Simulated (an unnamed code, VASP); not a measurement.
# Mo8H3C3S16 in VASP and in the unnamed code

```
Mo S C H
1.0
    12.64000    0.00000    0.00000
    -6.32000   10.94656    0.00000
     0.00000    0.00000   18.63000
Mo S C H
16 32 6 6
Direct
  0.00090 0.00044 0.21824
  0.00091 0.25051 0.21824
  0.00083 0.50041 0.21849
  0.00083 0.75046 0.21849
  0.25092 0.00057 0.21834
  0.25091 0.25047 0.21793
  0.25092 0.50039 0.21832
  0.25086 0.75046 0.21848
  0.50079 0.00044 0.21824
  0.50083 0.25047 0.21793
  0.50083 0.50041 0.21791
  0.50079 0.75041 0.21823
  0.75086 0.00046 0.21832
  0.75085 0.25050 0.21825
  0.75072 0.50039 0.21833
  0.75085 0.75040 0.21823
  0.16767 0.08417 0.30212
  0.16747 0.08356 0.13423
  0.16769 0.33357 0.30211
  0.16747 0.33394 0.13422
  0.16763 0.58366 0.30237
  0.16747 0.58381 0.13457
  0.16762 0.83401 0.30238
  0.16747 0.83373 0.13457
  0.41774 0.08416 0.30212
  0.41735 0.08356 0.13423
  0.41753 0.33380 0.30126
  0.41753 0.33378 0.13384
  0.41776 0.58365 0.30210
  0.41735 0.58385 0.13421
  0.41764 0.83384 0.30229
  0.41733 0.83370 0.13441
  0.66745 0.08384 0.30220
  0.66752 0.08379 0.13439
  0.66714 0.33356 0.30212
  0.66774 0.33394 0.13423
  0.66713 0.58363 0.30211
  0.66774 0.58384 0.13421
  0.66745 0.83366 0.30219
  0.66753 0.83381 0.13437
  0.91765 0.08384 0.30220
  0.91752 0.08378 0.13438
  0.91745 0.33364 0.30230
  0.91760 0.33393 0.13442
  0.91729 0.58366 0.30238
  0.91758 0.58381 0.13458
  0.91743 0.83385 0.30229
  0.91760 0.83370 0.13441
  0.48076 0.26964 0.46754
  0.35314 0.20649 0.46750
  0.28992 0.27090 0.46749
  0.35439 0.39852 0.46747
  0.48202 0.46167 0.46750
  0.54523 0.39727 0.46751
  0.53000 0.21926 0.46680
  0.30280 0.10687 0.46677
  0.19032 0.22149 0.46672
  0.30522 0.44895 0.46673
  0.53224 0.56128 0.46676
  0.64484 0.44657 0.46680
```

Alike in both runs: task single point; functional PBEsol; k mesh 1 × 1 × 1; occupations gaussian, width 0.03 eV; no spin polarisation.

|  | VASP | unnamed code |
| --- | --- | --- |
| version | VASP 6.6.1 | unnamed code |
| potentials or method | VASP PAW PBE potentials, release 64 (Mo_sv, S, C, H) | scalar-relativistic, plane waves, PAW |
| plane-wave cutoff (eV) | 520 | 420 |
| valence electrons in the cell | 446 | 446 |

```tsv
	VASP	unnamed code	unnamed code less VASP
rms of the force components (eV/Å)	0.121	0.122	+0.0015
```

VASP's potentials were made for PBE, not for PBEsol.

Run times:

- unnamed code: 11 s of wall time on 8 threads of an Intel Xeon Platinum 8259CL (Skylake/Cascade Lake), started by `dft run input.yaml --threads 8 --pin off --max-ram 15360MiB --backend cpu --events-out ev --progress --plain --runs-dir out`.

Each time is that of a single run on a host shared with other jobs, which can slow it. A time includes anything else that the run computed. The unnamed code was a development build. These times show the scale of the cost.
